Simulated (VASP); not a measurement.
# HC16 (a cell with a defect) in VASP: further runs, part 2 of 3

VASP 6.6.1.

**3. Single point, LDA**

The input, INCAR:

```
SYSTEM = HC16
ALGO = Normal
EDIFF = 1E-6
ENCUT = 520
GGA = CA
ISIF = 2
ISMEAR = -1
LASPH = .True.
LCHARG = .False.
LREAL = Auto
LWAVE = .False.
NBANDS = 46
NELECT = 64.0
NELM = 60
PREC = Accurate
SIGMA = 0.02
```

The input, KPOINTS:

```
k-points
0
Gamma
  3 3 3
  0 0 0
```

The input, POSCAR:

```
HC16
1.0
    0.0000000000      3.5700000000      3.5700000000
    3.5700000000      0.0000000000      3.5700000000
    3.5700000000      3.5700000000      0.0000000000
C H
16 1
Direct
   -0.0001324930     -0.0077635854      0.0033596639
    0.1289406162      0.1153809524      0.1249487395
    0.0045247899     -0.0071163866      0.4989648459
    0.1236408964      0.1154943978      0.6299837535
    0.0019838936      0.4901273109      0.0048231092
    0.1231490196      0.6189607843      0.1281739496
   -0.0130102241      0.4926446779      0.5032810924
    0.0998352941      0.6292436975      0.6405148459
    0.5032254902     -0.0078512605      0.0028210084
    0.6260145658      0.1168512605      0.1284815126
    0.5002738095     -0.0073780112      0.5024407563
    0.6338148459      0.1103955182      0.6287515406
    0.4988319328      0.4909579832      0.0064375350
    0.6304837535      0.6181308123      0.1241753501
    0.5283473389      0.4849896359      0.4942607843
    0.6184095238      0.6201714286      0.6336462185
    0.3041659664      0.4416320728      0.5065592437
```

Potentials or basis: VASP PAW LDA potentials, release 64 (C, H).

The run is started by

```sh
$ cat potpaw_LDA.64/C/POTCAR potpaw_LDA.64/H/POTCAR > POTCAR
$ mpirun -np 1 vasp_std > vasp.out
```

OUTCAR:

```text
SYSTEM = HC16
   EDIFF = 1E-6
   ENCUT = 520
   GGA = CA
   ISIF = 2
   ISMEAR = -1
   LASPH = .True.
   LREAL = Auto
   NELECT = 64.0
   NELM = 60
   PREC = Accurate

 ion  position               nearest neighbor table
   1  1.000  0.992  0.003-   6 1.54   4 1.54   2 1.54  10 1.54
   2  0.129  0.115  0.125-   1 1.54   3 1.54   9 1.54   5 1.54
   3  0.005  0.993  0.499-   8 1.50  12 1.53   4 1.54   2 1.54
   4  0.124  0.115  0.630-   3 1.54   1 1.54  11 1.55   7 1.56
   5  0.002  0.490  0.005-   8 1.51  14 1.53   6 1.54   2 1.54
   6  0.123  0.619  0.128-   1 1.54   5 1.54   7 1.55  13 1.55
   7  0.987  0.493  0.503-  16 1.52   6 1.55   4 1.56   8 1.60
   8  0.100  0.629  0.641-  17 1.18   3 1.50   5 1.51   7 1.60  15 1.77
   9  0.503  0.992  0.003-  10 1.54  14 1.54  12 1.54   2 1.54
  10  0.626  0.117  0.128-   9 1.54   1 1.54  11 1.54  13 1.54
  11  0.500  0.993  0.502-  16 1.54  10 1.54   4 1.55  12 1.56
  12  0.634  0.110  0.629-   3 1.53   9 1.54  15 1.55  11 1.56
  13  0.499  0.491  0.006-  16 1.54  10 1.54   6 1.55  14 1.55
  14  0.630  0.618  0.124-  15 1.53   5 1.53   9 1.54  13 1.55
  15  0.528  0.485  0.494-  17 1.22  16 1.51  14 1.53  12 1.55   8 1.77
  16  0.618  0.620  0.634-  15 1.51   7 1.52  11 1.54  13 1.54
  17  0.304  0.442  0.507-   8 1.18  15 1.22

  LATTYP: Found a face centered cubic cell.
 ALAT       =     7.1400000000

  Lattice vectors:

 A1 = (   0.0000000000,   3.5700000000,   3.5700000000)
 A2 = (   3.5700000000,   0.0000000000,   3.5700000000)
 A3 = (   3.5700000000,   3.5700000000,   0.0000000000)

Analysis of symmetry for initial positions (statically):
=====================================================================
 Subroutine PRICEL returns:
 Original cell was already a primitive cell.

 Routine SETGRP: Setting up the symmetry group for a
 face centered cubic supercell.

 Subroutine GETGRP returns: Found  1 space group operations
 (whereof  1 operations were pure point group operations)
 out of a pool of 48 trial point group operations.

[... 157 lines left out ...]
   LORBIT       =      0    0 simple, 1 ext, 2 COOP (PROOUT), +10 PAW based schemes
   GGA     = CA    functional components
   LHFCALC =     F    Hartree Fock is set to
   AEXX    =    0.0000 exact exchange contribution
   IVDW    =     0    specifies the selected vdW correction
   LEPSILON=     F    determine dielectric tensor
   LRPA    =     F    only Hartree local field effects (RPA)
 non-spin polarized calculation
  energy-cutoff  :      520.00
  volume of cell :       91.00
 maximum number of plane-waves:      2453
 NGX is ok and might be reduce to    40

 number of electron      64.0000002 magnetization

 Free energy of the ion-electron system (eV)
  ---------------------------------------------------
  ext. energy  EPLUGINS =         0.00000000
  ---------------------------------------------------
  free energy    TOTEN  =      -172.05642107 eV

  energy without entropy =     -172.05642107  energy(sigma->0) =     -172.05642107

 E-fermi :  10.4211     XC(G=0): -13.4941

 val. band max:        9.9106120569   @ k =   0.0000   0.0000   0.0000
 cond. band min:      12.6825532632   @ k =   0.0000   0.0000   0.0000
 fundamental gap:      2.7719412064
 Fermi energy:        10.4211087097

 k-point     1 :       0.0000    0.0000    0.0000
  band No.  band energies     occupation
      1     -11.8377      2.00000
      2      -6.7665      2.00000
      3      -5.7824      2.00000
      4      -5.7186      2.00000
      5      -5.6511      2.00000
      6      -4.7022      2.00000
[... 647 lines left out ...]
     43      19.1692      0.00000
     44      19.4978      0.00000
 [bands above 44 left out]

------------------------ aborting loop because EDIFF is reached ----------------------------------------

  FORCE on cell =-STRESS in cart. coord.  units (eV):
  Direction    XX          YY          ZZ          XY          YZ          ZX
  --------------------------------------------------------------------------------------
  -------------------------------------------------------------------------------------
  Total      -14.5586881    -14.1099915    -14.1620586     -1.9112153      2.5085439     -1.6394450
  in kB     -256.3292579   -248.4292285   -249.3459542    -33.6500379     44.1669738    -28.8650814
  external PRESSURE =    -251.3681468 kB  Pullay stress =       0.0000000 kB

 VOLUME and BASIS-vectors are now :
 -----------------------------------------------------------------------------
  energy-cutoff  :      520.00
  volume of cell :       91.00
      direct lattice vectors                 reciprocal lattice vectors
     0.000000000  3.570000000  3.570000000    -0.140056022  0.140056022  0.140056022
     3.570000000  0.000000000  3.570000000     0.140056022 -0.140056022  0.140056022
     3.570000000  3.570000000  0.000000000     0.140056022  0.140056022 -0.140056022

 POSITION                                       TOTAL-FORCE (eV/Angst)
 -----------------------------------------------------------------------------------
      3.55428      3.58152      7.11181         0.000468     -0.005580      0.000991
      0.85798      0.90638      0.87223        -0.003000     -0.001906      0.000654
      5.32590      1.79746      3.56075        -0.002082     -0.004759      0.012116
      2.66136      2.69044      0.85371        -0.004542      0.001951      0.003452
      1.76697      0.02430      1.75684         0.001374      0.002970     -0.004428
      2.66727      0.89722      2.64933        -0.002973     -0.000871      0.005227
[... 9 lines left out ...]
      4.47613      4.46984      4.42173         0.009398     -0.001408     -0.003130
      3.38504      2.89429      2.66250        -0.021086      0.048539     -0.042383
 -----------------------------------------------------------------------------------
    total drift:                                0.008166     -0.000766      0.006795

  FREE ENERGIE OF THE ION-ELECTRON SYSTEM (eV)
  ---------------------------------------------------
  free  energy   TOTEN  =      -172.0564210704 eV

  energy  without entropy=     -172.0564210704  energy(sigma->0) =     -172.05642107
```

OSZICAR:

```text
N       E                     dE             d eps       ncg     rms          rms(c)
DAV:   1     0.148185073428E+03    0.14819E+03   -0.34170E+04  1288   0.137E+03
DAV:   2    -0.164557621592E+03   -0.31274E+03   -0.29530E+03  1614   0.261E+02
DAV:   3    -0.177701574276E+03   -0.13144E+02   -0.13035E+02  1664   0.503E+01
DAV:   4    -0.177888716004E+03   -0.18714E+00   -0.18660E+00  1712   0.637E+00
DAV:   5    -0.177892719472E+03   -0.40035E-02   -0.40000E-02  1620   0.872E-01    0.161E+01
DAV:   6    -0.173642857333E+03    0.42499E+01   -0.29928E+00  1540   0.761E+00    0.933E+00
DAV:   7    -0.172061540950E+03    0.15813E+01   -0.38881E+00  1528   0.841E+00    0.206E+00
DAV:   8    -0.172056296984E+03    0.52440E-02   -0.14438E-01  1650   0.195E+00    0.604E-01
DAV:   9    -0.172056620872E+03   -0.32389E-03   -0.11915E-02  1614   0.520E-01    0.103E-01
DAV:  10    -0.172056417724E+03    0.20315E-03   -0.79915E-04  1634   0.152E-01    0.439E-02
DAV:  11    -0.172056419797E+03   -0.20726E-05   -0.20150E-04  1628   0.739E-02    0.185E-02
DAV:  12    -0.172056420599E+03   -0.80257E-06   -0.22011E-05  1600   0.218E-02    0.911E-03
DAV:  13    -0.172056421070E+03   -0.47095E-06   -0.25263E-06  1274   0.833E-03
   1 F= -.17205642E+03 E0= -.17205642E+03  d E =-.322922E-12
```

It took 50 s on 1 thread of AMD EPYC 9R45 (Zen 5), shared host; peak memory 0.17 GiB.

What came out:

```yaml
Free_energy: -172.0564 eV
Largest_force: 0.068 eV/Å
```

Forces in eV/Å, atoms in the order of the input:
```
C    0.000 -0.006  0.001
C   -0.003 -0.002  0.001
C   -0.002 -0.005  0.012
C   -0.005  0.002  0.003
C    0.001  0.003 -0.004
C   -0.003 -0.001  0.005
C   -0.006 -0.005  0.004
C    0.014 -0.003  0.016
C    0.001 -0.008  0.003
C   -0.003 -0.002  0.003
C    0.002 -0.005  0.005
C   -0.006  0.000 -0.008
C    0.001 -0.004  0.000
C   -0.002 -0.014 -0.007
C    0.021  0.002  0.012
C    0.009 -0.001 -0.003
H   -0.021  0.049 -0.042
```

Levels at points of the mesh, in eV from the Fermi level:
```
           k point  band 28  band 29  band 30  band 31  band 32  band 33  band 34  band 35  band 36  band 37
(0.00, 0.00, 0.00)    -3.26    -3.13    -0.78    -0.70    -0.51     2.26     2.54     3.67     4.01     4.15
```

Caveat: the k points lie up to 0.51 Å⁻¹ apart; the cell carries a net charge on a neutralising background, which shifts energy and pressure; the cell is charged against a uniform background, so pressure and absolute levels hang on convention.

**4. Single point, LDA**

The input, INCAR:

```
SYSTEM = HC16
PREC     = Accurate       ! precision mode
ENCUT    = 520            ! plane-wave cutoff, eV
EDIFF    = 1E-6           ! SCF threshold, eV
ISMEAR   = -1             ! smearing method
SIGMA    = 0.02           ! smearing width, eV
LREAL    = .FALSE.        ! projectors in reciprocal space
LASPH    = .TRUE.         ! aspherical terms in the spheres
NELM     = 120            ! most SCF steps
ALGO     = Normal         ! electronic algorithm
ISIF     = 2              ! what is computed and relaxed
LWAVE    = .FALSE.        ! write WAVECAR
LCHARG   = .FALSE.        ! write CHGCAR
GGA      = CA             ! functional
NBANDS   = 46             ! bands
NELECT   = 64.0         
GGA_COMPAT= .FALSE.
```

The input, KPOINTS:

```
regular mesh
0
G
  3 3 3
  0 0 0
```

The input, POSCAR:

```
HC16
1.0
    0.0000000000      3.5700000000      3.5700000000
    3.5700000000      0.0000000000      3.5700000000
    3.5700000000      3.5700000000      0.0000000000
C H
16 1
Direct
    0.0052179272     -0.0019456583      0.0106557423
    0.1312939776      0.1211407563      0.1348368347
    0.0035032213     -0.0034035014      0.5093561625
    0.1289809524      0.1137207283      0.6401173669
    0.0044292717      0.4955186275      0.0075645658
    0.1289042017      0.6312198880      0.1150725490
   -0.0028084034      0.4930246499      0.5261011204
    0.1291196078      0.6227442577      0.6351840336
    0.5054131653     -0.0035201681      0.0068106443
    0.6330852941      0.1178457983      0.1311340336
    0.5069033613     -0.0060941176      0.5085165266
    0.6301925770      0.1202270308      0.6331217087
    0.5172962185      0.4968866947     -0.0041483193
    0.6312725490      0.6231277311      0.1303436975
    0.5052815126      0.4947226891      0.5057605042
    0.6297759104      0.6220840336      0.6263044818
    0.2667609244      0.4203836134      0.3057654062
```

Potentials or basis: VASP PAW LDA potentials, release 64 (C, H).

The run is started by

```sh
$ cat potpaw_LDA.64/C/POTCAR potpaw_LDA.64/H/POTCAR > POTCAR
$ mpirun -np 1 vasp_std > vasp.out
```

OUTCAR:

```text
SYSTEM = HC16
   PREC = Accurate
   ENCUT = 520
   EDIFF = 1E-6
   ISMEAR = -1
   LREAL = .FALSE.
   LASPH = .TRUE.
   NELM = 120
   ISIF = 2
   GGA = CA
   NELECT = 64.0

 ion  position               nearest neighbor table
   1  0.005  0.998  0.011-   6 1.51   4 1.53  10 1.53   2 1.54
   2  0.131  0.121  0.135-   1 1.54   9 1.54   5 1.54   3 1.54
   3  0.004  0.997  0.509-  12 1.54   4 1.54   8 1.54   2 1.54
   4  0.129  0.114  0.640-   1 1.53   3 1.54  11 1.56   7 1.56
   5  0.004  0.496  0.008-   6 1.52   8 1.54  14 1.54   2 1.54
   6  0.129  0.631  0.115-  17 1.20   1 1.51   5 1.52  13 1.60   7 1.69
   7  0.997  0.493  0.526-  17 1.27  16 1.52   8 1.53   4 1.56   6 1.69
[... 886 lines left out ...]
  in kB     -261.4800769   -268.8101697   -259.8789540     13.0357284    -20.4985479    -31.7306940
  external PRESSURE =    -263.3897335 kB  Pullay stress =       0.0000000 kB

 VOLUME and BASIS-vectors are now :
 -----------------------------------------------------------------------------
  energy-cutoff  :      520.00
  volume of cell :       91.00
      direct lattice vectors                 reciprocal lattice vectors
     0.000000000  3.570000000  3.570000000    -0.140056022  0.140056022  0.140056022
     3.570000000  0.000000000  3.570000000     0.140056022 -0.140056022  0.140056022
     3.570000000  3.570000000  0.000000000     0.140056022  0.140056022 -0.140056022

 POSITION                                       TOTAL-FORCE (eV/Angst)
 -----------------------------------------------------------------------------------
      3.60109      0.05667      3.58168        -0.009543      0.103425     -0.019837
      0.91384      0.95009      0.90119        -0.009904      0.069666      0.006139
      5.37625      1.83091      3.57036        -0.027094     -0.002517     -0.025340
      2.69120      2.74568      0.86645         0.038477     -0.013094      0.091272
      1.79601      0.04282      1.78481        -0.013031      0.021008      0.005510
      2.66426      0.87100      2.71364         0.007540     -0.277018     -0.037653
[... 9 lines left out ...]
      4.45675      4.48421      4.46914         0.100392     -0.071527     -0.047603
      2.59235      2.04392      2.45311         0.023188     -0.163592     -0.125722
 -----------------------------------------------------------------------------------
    total drift:                               -0.000304      0.000422      0.000031

  FREE ENERGIE OF THE ION-ELECTRON SYSTEM (eV)
  ---------------------------------------------------
  free  energy   TOTEN  =      -172.0432522378 eV

  energy  without entropy=     -172.0432522378  energy(sigma->0) =     -172.04325224
```

OSZICAR:

```text
N       E                     dE             d eps       ncg     rms          rms(c)
DAV:   1     0.147002074055E+03    0.14700E+03   -0.34095E+04  1288   0.136E+03
DAV:   2    -0.164799830892E+03   -0.31180E+03   -0.29418E+03  1628   0.261E+02
DAV:   3    -0.177645015020E+03   -0.12845E+02   -0.12744E+02  1664   0.499E+01
DAV:   4    -0.177825700512E+03   -0.18069E+00   -0.18016E+00  1712   0.631E+00
DAV:   5    -0.177829491247E+03   -0.37907E-02   -0.37881E-02  1616   0.869E-01    0.160E+01
DAV:   6    -0.173609823103E+03    0.42197E+01   -0.29674E+00  1534   0.764E+00    0.927E+00
DAV:   7    -0.172048299585E+03    0.15615E+01   -0.38723E+00  1532   0.844E+00    0.207E+00
DAV:   8    -0.172043152053E+03    0.51475E-02   -0.14882E-01  1634   0.198E+00    0.626E-01
DAV:   9    -0.172043460893E+03   -0.30884E-03   -0.11995E-02  1640   0.521E-01    0.104E-01
DAV:  10    -0.172043251197E+03    0.20970E-03   -0.78512E-04  1602   0.151E-01    0.454E-02
DAV:  11    -0.172043250924E+03    0.27312E-06   -0.21555E-04  1672   0.769E-02    0.186E-02
DAV:  12    -0.172043251736E+03   -0.81207E-06   -0.24206E-05  1578   0.229E-02    0.942E-03
DAV:  13    -0.172043252238E+03   -0.50217E-06   -0.26628E-06  1352   0.840E-03
   1 F= -.17204325E+03 E0= -.17204325E+03  d E =-.496930E-12
```

stdout:

```text
POSCAR found type information on POSCAR C H
 POSCAR found :  2 types and      17 ions
 scaLAPACK will be used
 -----------------------------------------------------------------------------
|                                                                             |
|                                                                             |
|     You have a (more or less) 'large supercell' and for larger cells it     |
|     might be more efficient to use real-space projection operators.         |
|     Therefore, try LREAL= Auto in the INCAR file.                           |
|     Mind: For very accurate calculation, you might also keep the            |
|     reciprocal projection scheme (i.e. LREAL=.FALSE.).                      |
|                                                                             |
 -----------------------------------------------------------------------------

 LDA part: xc-table for (Slater(with rela. corr.)+CA(PZ))
 , standard interpolation
 POSCAR, INCAR and KPOINTS ok, starting setup
 FFT: planning ... GRIDC
 FFT: planning ... GRID_SOFT
 FFT: planning ... GRID
 WAVECAR not read
 entering main loop
 the old and the new charge density differ
 old charge density:    65.00000 new   64.00000
    0.160E+01
```

It took 60 s on 1 thread of Intel Xeon Platinum 8259CL at 2.50GHz (Skylake/Cascade Lake), shared host; peak memory 0.2 GiB.

What came out:

- Free energy: -172.0433 eV
- Largest force: 0.337 eV/Å

Forces on the atoms (eV/Å):
```
C   -0.010  0.103 -0.020
C   -0.010  0.070  0.006
C   -0.027 -0.003 -0.025
C    0.038 -0.013  0.091
C   -0.013  0.021  0.006
C    0.008 -0.277 -0.038
C    0.083  0.104 -0.241
C    0.028  0.046  0.054
C   -0.022  0.022  0.036
C   -0.001  0.001  0.067
C    0.012 -0.023  0.055
C    0.010  0.008  0.026
C   -0.197  0.210  0.174
C   -0.021 -0.029 -0.016
C   -0.002 -0.004 -0.002
C    0.100 -0.072 -0.048
H    0.023 -0.164 -0.126
```

Levels at points of the mesh, in eV from the Fermi level:
| k point | band 29 | band 30 | band 31 | band 32 | band 33 | band 34 | band 35 | band 36 |
| --- | --- | --- | --- | --- | --- | --- | --- | --- |
| (0.00, 0.00, 0.00) | -3.15 | -0.77 | -0.62 | -0.50 | 2.10 | 2.98 | 3.74 | 3.97 |

Caveat: the k points lie up to 0.51 Å⁻¹ apart; the cell carries a net charge on a neutralising background, which shifts energy and pressure; the cell is charged against a uniform background, so pressure and absolute levels hang on convention.

**5. Single point, LDA**

The input, INCAR:

```
ALGO = Normal ; EDIFF = 1E-6
ENCUT = 520 ; GGA_COMPAT = F
ISIF = 2 ; ISMEAR = -1
LASPH = T ; LCHARG = F
LREAL = F ; LWAVE = F
NBANDS = 46 ; NELECT = 64.0
NELM = 120 ; PREC = Accurate
SIGMA = 0.02
```

The input, KPOINTS:

```
k-points
0
Gamma
  3 3 3
```

The input, POSCAR:

```
HC16
1.0
    0.0000000000      3.5700000000      3.5700000000
    3.5700000000      0.0000000000      3.5700000000
    3.5700000000      3.5700000000      0.0000000000
C H
16 1
Direct
    0.0050366947      0.0061747899      0.0024431373
    0.1322754902      0.1310948179      0.1244239496
    0.0045495798      0.0038602241      0.4991941176
    0.1299074230      0.1021415966      0.6392824930
    0.0034970588      0.5052981793      0.0012345938
    0.1286219888      0.6352026611      0.1203732493
   -0.0056396359      0.5290861345      0.4943992997
    0.1289291317      0.6323145658      0.6271546218
    0.5061054622      0.0021102241      0.0014371148
    0.6323071429      0.1259026611      0.1248245098
    0.5188446779     -0.0109124650      0.5019124650
    0.6312666667      0.1254403361      0.6280943978
    0.5061806723      0.5025495798      0.0019490196
    0.6303565826      0.6282764706      0.1260324930
    0.5055592437      0.5012743697      0.5001242297
    0.6293512605      0.6209190476      0.6294434174
    0.2506235294      0.2998249300      0.4558246499
```

The run is started by

```sh
$ cat potpaw_LDA.64/C/POTCAR potpaw_LDA.64/H/POTCAR > POTCAR
$ mpirun -np 1 vasp_std > vasp.out
```

It took 61 s on 1 thread of Intel Xeon Platinum 8259CL at 2.50GHz (Skylake/Cascade Lake), shared host; peak memory 0.2 GiB.

It converged, with:

```
Free energy   : -172.0473 eV
Largest force : 0.346 eV/Å
```

Forces in eV/Å, atoms in the order of the input:
```
C    0.040  0.041 -0.034
C   -0.002  0.009 -0.009
C   -0.026 -0.026 -0.042
C   -0.006  0.064 -0.115
C    0.001  0.009  0.001
C   -0.039  0.000  0.010
C    0.073 -0.028  0.005
C   -0.022  0.030 -0.020
C   -0.003  0.002 -0.008
C    0.004  0.002 -0.001
C   -0.032  0.007  0.039
C    0.015  0.006 -0.003
C    0.014  0.020 -0.030
C   -0.002 -0.001 -0.012
C   -0.022 -0.026 -0.044
C   -0.023  0.015 -0.057
H    0.029 -0.124  0.321
```

Levels at points of the mesh, in eV from the Fermi level:
```tsv
k point	band 28	band 29	band 30	band 31	band 32	band 33	band 34	band 35	band 36	band 37
(0.00, 0.00, 0.00)	-3.23	-3.09	-0.75	-0.68	-0.47	2.35	2.58	3.66	4.04	4.17
```

Caveat: the k points lie up to 0.51 Å⁻¹ apart; the cell carries a net charge on a neutralising background, which shifts energy and pressure; the cell is charged against a uniform background, so pressure and absolute levels hang on convention.

(Part 2 of 3 ends here.)
